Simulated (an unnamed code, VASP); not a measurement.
# Ta: VASP beside the unnamed code

```
Ta
1.0
    -1.62767    1.62767    1.62767
     1.62767   -1.62767    1.62767
     1.62767    1.62767   -1.62767
Ta
1
Cartesian
  0.0000 0.0000 0.0000
```

Alike in both runs: task single point; functional LDA; k mesh 14 × 14 × 14; occupations gaussian, width 0.2 eV; no spin polarisation.

|  | VASP | unnamed code |
| --- | --- | --- |
| version | VASP 6.6.1 | unnamed code |
| potentials or method | VASP PAW LDA potentials, release 64 (Ta_pv), cutoff 520 eV | plane waves (420 eV) with PAW, scalar-relativistic |
| valence electrons in the cell | 11 | 13 |

```tsv
	VASP	unnamed code	unnamed code less VASP
pressure (GPa)	0.9	-0.1	-0.90
```

LDA's correlation is that of Perdew and Zunger in VASP and of Perdew and Wang (1992) in the unnamed code. VASP's potentials hold 11 valence electrons a cell and the unnamed code's 13, so a difference there can come from the potentials and not from the codes.

Neither program's run includes spin-orbit coupling.

Time and hardware:

- unnamed code: 0.97 s of wall time on 2 threads of an Arm Neoverse V1, started by `dft run input.yaml --threads 2 --pin off --max-ram 5120MiB --backend cpu --events-out ev --progress --plain --runs-dir out`.

Each run was timed once on a shared host, so it is rough. A run may also have computed things that aren't shown. The unnamed code was a development build. These times show the scale of the cost.
